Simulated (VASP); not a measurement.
Input of a VASP 6.6.1 run:

File INCAR:

```
PREC = Accurate ; ENCUT = 520
EDIFF = 1E-6 ; ISMEAR = -1
SIGMA = 0.146 ; LREAL = Auto
LASPH = T ; NELM = 60
ALGO = Normal ; ISIF = 2
LWAVE = F ; LCHARG = F
GGA = PS ; NBANDS = 86
```

File KPOINTS:

```
Automatic mesh
0
Gamma
  2 2 2
```

File POSCAR:

```
GaAs
1.0
    0.0000000000      5.6767170000      5.6767170000
    5.6767170000      0.0000000000      5.6767170000
    5.6767170000      5.6767170000      0.0000000000
Ga As
8 8
Direct
    0.0066495300     -0.0088189177     -0.0027937803
    0.0192675626     -0.0048407381      0.4917152819
   -0.0110317284      0.5124782511      0.0003864910
    0.0117789032      0.4954478971      0.4982868619
    0.4995842668      0.0023234380     -0.0159497999
    0.4968895754      0.0104601832      0.4977789980
    0.4907250969      0.5090895847      0.0039749207
    0.5023724980      0.5119253787      0.4985664249
    0.1318570223      0.1096912177      0.1334556576
    0.1327414243      0.1240714483      0.6273287007
    0.1174831333      0.6274978126      0.1232664056
    0.1104418276      0.6246494232      0.6390746623
    0.6192629472      0.1366084482      0.1295327035
    0.6317121322      0.1191119797      0.6316175353
    0.6172659303      0.6136819926      0.1344201235
    0.6304600000      0.6293005270      0.6108046253
```

Potentials or basis: VASP PAW PBE potentials, release 64 (Ga_d, As).

The run is started by

```bash
$ cat potpaw_PBE.64/Ga_d/POTCAR potpaw_PBE.64/As/POTCAR > POTCAR
$ mpirun -np 1 vasp_std > vasp.out
```

Problem. Estimate the band gap on the k mesh.

Solution. 0.14 eV.

Problem. Predict the pressure.

Solution. 0.8 GPa.

Problem. Estimate the largest force.

Solution. 1.717 eV/Å.

Stress tensor (GPa, compression positive):
```
 0.76  1.32 -0.49
 1.32  0.72 -0.36
-0.49 -0.36  0.83
```

Caveat: the k points lie up to 0.48 Å⁻¹ apart; the atoms stand as in a frame of molecular dynamics; the PAW data sets were made with another functional, which shifts forces and pressure a little.

Run time: the PBEsol single point behind this (16 atoms in its input) needed 12 min of wall time on one MPI rank of Intel Xeon 8259CL. The host was shared with other jobs, which can slow a run.
